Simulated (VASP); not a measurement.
# Se (P3_121) in VASP: notebook

Runs on Se. Level: r2SCAN. Tasks: single point.

Program: VASP 6.6.1. These are calculated values, not measurements. Logs are shortened: lines on timing, memory, paths and dates and some standing lists are left out, and cuts for length are marked.

## 1. The cell of the first run

Symmetry: P3_121, No. 152, trigonal system. Conventional cell: a = 4.526 Å, b = 4.526 Å, c = 4.984 Å, α = 90.00°, β = 90.00°, γ = 120.00°. Within 3.1 Å of Se (site symmetry 2) lie 2 Se at 2.37 Å.

## 2. Single point, r2SCAN (in-plane strain +0.005, then relaxed in part)

The input, POSCAR:

```
Se
1.0
    4.5257087331      0.0000000000      0.0000000000
   -2.2628543665      3.9193787330      0.0000000000
    0.0000000000      0.0000000000      4.9840271986
Se
3
Direct
    0.2162804992      0.0000000000      0.3333333333
    0.0000000000      0.2162804992      0.6666666667
    0.7837195008      0.7837195008      0.0000000000
```

The input, INCAR.step1:

```
PREC = Accurate
ENCUT = 550
ISMEAR = 0
SIGMA = 0.01
LREAL = F
LASPH = T
NELM = 120
NBANDS = 16
GGA = PE
ALGO = Normal
EDIFF = 1E-5
LWAVE = T
LCHARG = F
GGA_COMPAT = F
```

The input, INCAR.step2:

```
PREC = Accurate
ENCUT = 550
EDIFF = 1E-6
ISMEAR = 0
SIGMA = 0.01
LREAL = F
LASPH = T
NELM = 120
ALGO = Normal
ISIF = 2
LWAVE = F
LCHARG = F
METAGGA = R2SCAN
LMIXTAU = T
NBANDS = 16
ISTART = 1
GGA_COMPAT = F
```

The input, KPOINTS:

```
Automatic mesh
0
Gamma
  6 6 4
```

Potentials or basis: VASP PAW PBE potentials, release 64 (Se).

On the command line:

```
> cat potpaw_PBE.64/Se/POTCAR > POTCAR
> cp INCAR.step1 INCAR
> mpirun -np 1 vasp_std > vasp.out
> cp INCAR.step2 INCAR
> mpirun -np 1 vasp_std > vasp.out
```

OUTCAR:

```text
PREC = Accurate
   ENCUT = 550
   EDIFF = 1E-6
   ISMEAR = 0
   LREAL = F
   LASPH = T
   NELM = 120
   ISIF = 2
   METAGGA = R2SCAN
   ISTART = 1

 ion  position               nearest neighbor table
   1  0.216  0.000  0.333-   3 2.37   2 2.37
   2  0.000  0.216  0.667-   3 2.37   1 2.37
   3  0.784  0.784  0.000-   2 2.37   1 2.37

  LATTYP: Found a hexagonal cell.
 ALAT       =     4.5257087331
 C/A-ratio  =     1.1012699872

  Lattice vectors:

 A1 = (   4.5257087331,   0.0000000000,   0.0000000000)
 A2 = (  -2.2628543665,   3.9193787330,   0.0000000000)
 A3 = (   0.0000000000,   0.0000000000,   4.9840271986)

Analysis of symmetry for initial positions (statically):
=====================================================================
 Subroutine PRICEL returns:
 Original cell was already a primitive cell.

 Routine SETGRP: Setting up the symmetry group for a
 hexagonal supercell.

 Subroutine GETGRP returns: Found  6 space group operations
 (whereof  2 operations were pure point group operations)
 out of a pool of 24 trial point group operations.

The static configuration has the point symmetry C_2 .
 The point group associated with its full space group is D_3 .

Analysis of symmetry for dynamics (positions and initial velocities):
=====================================================================
 Subroutine PRICEL returns:
 Original cell was already a primitive cell.

 Routine SETGRP: Setting up the symmetry group for a
 hexagonal supercell.

 Subroutine GETGRP returns: Found  6 space group operations
 (whereof  2 operations were pure point group operations)
 out of a pool of 24 trial point group operations.

The dynamic configuration has the point symmetry C_2 .
 The point group associated with its full space group is D_3 .

 Subroutine INISYM returns: Found  6 space group operations
 (whereof  2 operations are pure point group operations),
 and found     1 'primitive' translations

----------------------------------------------------------------------------------------

                                     Primitive cell

  volume of cell :      88.4065

  direct lattice vectors                    reciprocal lattice vectors
     4.525708733  0.000000000  0.000000000     0.220959867  0.127571239  0.000000000
    -2.262854367  3.919378733  0.000000000     0.000000000  0.255142477  0.000000000
     0.000000000  0.000000000  4.984027199     0.000000000  0.000000000  0.200640960

  length of vectors
     4.525708733  4.525708733  4.984027199     0.255142477  0.255142477  0.200640960

  position of ions in fractional coordinates (direct lattice)
     0.216280499  0.000000000  0.333333333
     0.000000000  0.216280499  0.666666667
     0.783719501  0.783719501  0.000000000

  ion indices of the primitive-cell ions
   primitive index   ion index
                 1           1
                 2           2
                 3           3

----------------------------------------------------------------------------------------

 KPOINTS: Automatic mesh

Automatic generation of k-mesh.
 Grid dimensions read from file:
 generate k-points for:    6    6    4

 Generating k-lattice:

  Cartesian coordinates                     Fractional coordinates (reciprocal lattice)
     0.036826645  0.021261873  0.000000000     0.166666667  0.000000000  0.000000000
     0.000000000  0.042523746  0.000000000     0.000000000  0.166666667  0.000000000
     0.000000000  0.000000000  0.050160240     0.000000000  0.000000000  0.250000000

  Length of vectors
     0.042523746  0.042523746  0.050160240

  Shift w.r.t. Gamma in fractional coordinates (k-lattice)
     0.000000000  0.000000000  0.000000000

 Subroutine IBZKPT returns following result:
 ===========================================

 Found     24 irreducible k-points:

 Following reciprocal coordinates:
            Coordinates               Weight
  0.000000  0.000000  0.000000      1.000000
  0.166667  0.000000  0.000000      6.000000
  0.333333  0.000000  0.000000      6.000000
  0.500000 -0.000000  0.000000      3.000000
  0.166667  0.166667  0.000000      6.000000
  0.333333  0.166667  0.000000     12.000000
[... 16 lines left out ...]
  0.333333  0.166667  0.500000     12.000000
  0.333333  0.333333  0.500000      2.000000
   k-points           NKPTS =     24   k-points in BZ     NKDIM =     24   number of bands    NBANDS=     16
   number of dos      NEDOS =    301   number of ions     NIONS =      3
   total plane-waves  NPLWV =  51840
   dimension x,y,z NGX =    36 NGY =   36 NGZ =   40
   dimension x,y,z NGXF=    72 NGYF=   72 NGZF=   80
   ions per type =               3
   NGX,Y,Z   is equivalent  to a cutoff of  13.22, 13.22, 13.34 a.u.
   NGXF,Y,Z  is equivalent  to a cutoff of  26.45, 26.45, 26.68 a.u.
 SYSTEM =  unknown system
   PREC   = accura    normal or accurate (medium, high low for compatibility)
   ISTART =      1    job   : 0-new  1-cont  2-samecut
   ICHARG =      0    charge: 1-file 2-atom 10-const
   ISPIN  =      1    spin polarized calculation?
   LNONCOLLINEAR =      F non collinear calculations
   LSORBIT =      F    spin-orbit coupling
   LASPH  =      T    aspherical Exc in radial PAW
   ENCUT  =  550.0 eV  40.42 Ry    6.36 a.u.   8.65  8.65  9.53*2*pi/ulx,y,z
   NELM   =    120;   NELMIN=  2; NELMDL=  0     # of ELM steps
   EDIFF  = 0.1E-05   stopping-criterion for ELM
   LREAL  =      F    real-space projection
   EDIFFG = 0.1E-04   stopping-criterion for IOM
   NSW    =      0    number of steps for IOM
   IBRION =     -1    ionic relax: 0-MD 1-quasi-New 2-CG
   NFREE  =      0    steps in history (QN), initial steepest desc. (CG)
   ISIF   =      2    stress and relaxation
   ISYM   =      2    0-nonsym 1-usesym 2-fastsym
   POTIM  = 0.5000    time-step for ionic-motion
   TEBEG  =    0.0;   TEEND  =   0.0 temperature during run
   PSTRESS=    0.0 pullay stress
   NELECT =      18.0000    total number of electrons
   NUPDOWN=      -1.0000    fix difference up-down
   EMIN   =  10.00;   EMAX   =-10.00  energy-range for DOS
   EFERMI =   0.00;   METHOD = LEGACY
   ISMEAR =     0;   SIGMA  =   0.01  broadening in eV -4-tet -1-fermi 0-gaus
   EFERMI_NEDOS =   21; number of points for ismear=-14 and -15
   IALGO  =     38    algorithm
   IMIX   =      4    mixing-type and parameters
     AMIX     =   0.40;   BMIX     =  1.00
     AMIX_MAG =   1.60;   BMIX_MAG =  1.00
  volume/ion in A,a.u.               =      29.47       198.87
  Fermi-wavevector in a.u.,A,eV,Ry     =   0.963099  1.819993 12.620215  0.927560
  Thomas-Fermi vector in A             =   2.092615
   LORBIT       =      0    0 simple, 1 ext, 2 COOP (PROOUT), +10 PAW based schemes
   METAGGA = R2SCAN    functional components
   LHFCALC =     F    Hartree Fock is set to
   AEXX    =    0.0000 exact exchange contribution
   IVDW    =     0    specifies the selected vdW correction
   LEPSILON=     F    determine dielectric tensor
   LRPA    =     F    only Hartree local field effects (RPA)
 non-spin polarized calculation
 Gauss-broadening in eV      SIGMA  =   0.01
  energy-cutoff  :      550.00
  volume of cell :       88.41
 maximum number of plane-waves:      2607
 NGX is ok and might be reduce to    36

 number of electron      18.0000000 magnetization

 Free energy of the ion-electron system (eV)
  ---------------------------------------------------
  ext. energy  EPLUGINS =         0.00000000
  ---------------------------------------------------
  free energy    TOTEN  =       -42.92713457 eV

  energy without entropy =      -42.92713457  energy(sigma->0) =      -42.92713457

 E-fermi :   1.7517     XC(G=0):  -8.8788

 val. band max:        1.6770428651   @ k =   0.5000  -0.0000   0.5000
 cond. band min:       3.0230982887   @ k =   0.3333   0.3333   0.5000
 fundamental gap:      1.3460554236
 Fermi energy:         1.7517296184

 k-point     1 :       0.0000    0.0000    0.0000
  band No.  band energies     occupation
      1     -14.5397      2.00000
      2     -10.3421      2.00000
      3     -10.3421      2.00000
      4      -2.3125      2.00000
      5      -2.3125      2.00000
      6      -1.9685      2.00000
[... 8 lines left out ...]
     15       8.7182      0.00000
     16      10.6229      0.00000

 k-point     2 :       0.1667    0.0000    0.0000
  band No.  band energies     occupation
      1     -14.4596      2.00000
      2     -10.4258      2.00000
      3     -10.3377      2.00000
      4      -2.7980      2.00000
      5      -2.5416      2.00000
      6      -1.8240      2.00000
[... 8 lines left out ...]
     15       9.4178      0.00000
     16      10.6582      0.00000

 k-point     3 :       0.3333    0.0000    0.0000
  band No.  band energies     occupation
      1     -14.2837      2.00000
      2     -10.6217      2.00000
      3     -10.3285      2.00000
      4      -3.2504      2.00000
      5      -2.8547      2.00000
      6      -1.7492      2.00000
[... 8 lines left out ...]
     15      10.6637      0.00000
     16      11.5811      0.00000

 k-point     4 :       0.5000   -0.0000    0.0000
  band No.  band energies     occupation
      1     -14.1861      2.00000
      2     -10.7356      2.00000
      3     -10.3237      2.00000
      4      -3.3711      2.00000
      5      -2.9858      2.00000
      6      -1.5928      2.00000
[... 8 lines left out ...]
     15      11.5908      0.00000
     16      11.7260      0.00000
[... 324 lines left out ...]
 k-point    22 :       0.1667    0.1667    0.5000
  band No.  band energies     occupation
      1     -13.2177      2.00000
      2     -13.1688      2.00000
      3      -8.6169      2.00000
      4      -3.7935      2.00000
      5      -2.4951      2.00000
      6      -2.4189      2.00000
[... 8 lines left out ...]
     15      10.3048      0.00000
     16      10.6904      0.00000

 k-point    23 :       0.3333    0.1667    0.5000
  band No.  band energies     occupation
      1     -13.1240      2.00000
      2     -13.0514      2.00000
      3      -8.9181      2.00000
      4      -4.0512      2.00000
      5      -2.8783      2.00000
      6      -2.7577      2.00000
[... 8 lines left out ...]
     15      10.4862      0.00000
     16      11.3416      0.00000

 k-point    24 :       0.3333    0.3333    0.5000
  band No.  band energies     occupation
      1     -13.0518      2.00000
      2     -13.0518      2.00000
      3      -9.0050      2.00000
      4      -4.0589      2.00000
      5      -3.0609      2.00000
      6      -3.0609      2.00000
[... 8 lines left out ...]
     15      10.7620      0.00000
     16      10.7620      0.00000

------------------------ aborting loop because EDIFF is reached ----------------------------------------

  FORCE on cell =-STRESS in cart. coord.  units (eV):
  Direction    XX          YY          ZZ          XY          YZ          ZX
  --------------------------------------------------------------------------------------
  -------------------------------------------------------------------------------------
  Total       -0.0470190     -0.0470190     -0.0269015     -0.0000000      0.0000000      0.0000000
  in kB       -0.8521178     -0.8521178     -0.4875314     -0.0000000      0.0000000      0.0000000
  external PRESSURE =      -0.7305890 kB  Pullay stress =       0.0000000 kB

 VOLUME and BASIS-vectors are now :
 -----------------------------------------------------------------------------
  energy-cutoff  :      550.00
  volume of cell :       88.41
      direct lattice vectors                 reciprocal lattice vectors
     4.525708733  0.000000000  0.000000000     0.220959867  0.127571239  0.000000000
    -2.262854367  3.919378733  0.000000000     0.000000000  0.255142477  0.000000000
     0.000000000  0.000000000  4.984027199     0.000000000  0.000000000  0.200640960

 POSITION                                       TOTAL-FORCE (eV/Angst)
 -----------------------------------------------------------------------------------
      0.97882      0.00000      1.66134         0.001291     -0.000000      0.000000
     -0.48941      0.84769      3.32268        -0.000645      0.001118     -0.000000
      1.77344      3.07169      0.00000        -0.000645     -0.001118      0.000000
 -----------------------------------------------------------------------------------
    total drift:                                0.000000      0.000001     -0.000000

  FREE ENERGIE OF THE ION-ELECTRON SYSTEM (eV)
  ---------------------------------------------------
  free  energy   TOTEN  =       -42.9271345658 eV

  energy  without entropy=      -42.9271345658  energy(sigma->0) =      -42.92713457
```

It took 1.7 min on 1 thread of Intel Xeon 8481C, shared host; peak memory 0.23 GiB.

Results:

```yaml
Free_energy: -42.9271 eV
Pressure: -0.1 GPa
Band_gap_on_the_k_mesh: 1.35 eV (least direct gap 1.62 eV)
```

Levels at points of the mesh, in eV from the valence-band top:
| k point | band 6 | band 7 | band 8 | band 9 | band 10 | band 11 | band 12 | band 13 |
| --- | --- | --- | --- | --- | --- | --- | --- | --- |
| (0.00, 0.00, 0.00) | -3.65 | -2.07 | -2.07 | -0.39 | 2.28 | 2.28 | 2.59 | 6.43 |
| (0.50, 0.00, 0.00) | -3.27 | -2.71 | -1.87 | -0.95 | 2.33 | 2.78 | 4.21 | 6.08 |
| (0.00, 0.00, 0.50) | -3.49 | -1.44 | -1.44 | -1.05 | 1.57 | 1.66 | 1.66 | 7.03 |
| (0.50, 0.00, 0.50) | -4.21 | -1.63 | -1.20 | 0.00 | 1.83 | 2.89 | 3.30 | 6.73 |

Caveat: the cell differs from its parent crystal (in-plane strain +0.005, then relaxed in part); the PAW data sets were made with another functional, which shifts forces and pressure a little. A k mesh can miss the band edges.

## 3. Single point, r2SCAN (in-plane strain -0.005)

The input, POSCAR:

```
Se
1.0
    4.4806768054      0.0000000000      0.0000000000
   -2.2403384027      3.8803799396      0.0000000000
    0.0000000000      0.0000000000      5.0071068692
Se
3
Direct
    0.2172114877      0.0000000000      0.3333333333
    0.0000000000      0.2172114877      0.6666666667
    0.7827885123      0.7827885123      0.0000000000
```

The input, INCAR.step1:

```
ALGO = Normal
EDIFF = 1E-5
ENCUT = 550
GGA = PE
GGA_COMPAT = False
ISMEAR = 0
LASPH = True
LCHARG = False
LREAL = False
LWAVE = True
NBANDS = 16
NELM = 120
PREC = Accurate
SIGMA = 0.01
```

The input, INCAR.step2:

```
ALGO = Normal
EDIFF = 1E-6
ENCUT = 550
GGA_COMPAT = False
ISIF = 2
ISMEAR = 0
ISTART = 1
LASPH = True
LCHARG = False
LMIXTAU = True
LREAL = False
LWAVE = False
METAGGA = R2SCAN
NBANDS = 16
NELM = 120
PREC = Accurate
SIGMA = 0.01
```

The input, KPOINTS:

```
k-points
0
Gamma
  6 6 4
```

Potentials or basis: VASP PAW PBE potentials, release 64 (Se).

On the command line:

```
> cat potpaw_PBE.64/Se/POTCAR > POTCAR
> cp INCAR.step1 INCAR
> mpirun -np 1 vasp_std > vasp.out
> cp INCAR.step2 INCAR
> mpirun -np 1 vasp_std > vasp.out
```

It took 3.7 min on 1 thread of Intel Xeon 8481C, shared host; peak memory 0.23 GiB.

Results (log left out):

```yaml
Free_energy: -42.9267 eV
Pressure: 0.2 GPa
Largest_force: 0.066 eV/Å
Band_gap_on_the_k_mesh: 1.26 eV (least direct gap 1.51 eV)
```

Forces in eV/Å, atoms in the order of the input:
```
Se   0.066  0.000  0.000
Se  -0.033  0.057  0.000
Se  -0.033 -0.057  0.000
```

Stress tensor (GPa, compression positive):
```
0.23 0.00 0.00
0.00 0.23 0.00
0.00 0.00 0.09
```

Levels at points of the mesh, in eV from the valence-band top:
```tsv
k point	band 6	band 7	band 8	band 9	band 10	band 11	band 12	band 13
(0.00, 0.00, 0.00)	-3.66	-2.07	-2.07	-0.40	2.24	2.24	2.61	6.48
(0.50, 0.00, 0.00)	-3.30	-2.77	-1.87	-0.98	2.30	2.77	4.26	6.01
(0.00, 0.00, 0.50)	-3.47	-1.45	-1.45	-1.11	1.52	1.66	1.66	6.95
(0.50, 0.00, 0.50)	-4.23	-1.68	-1.27	0.00	1.77	2.93	3.28	6.71
```

Caveat: the cell differs from its parent crystal (in-plane strain -0.005); the PAW data sets were made with another functional, which shifts forces and pressure a little. A k mesh can miss the band edges.
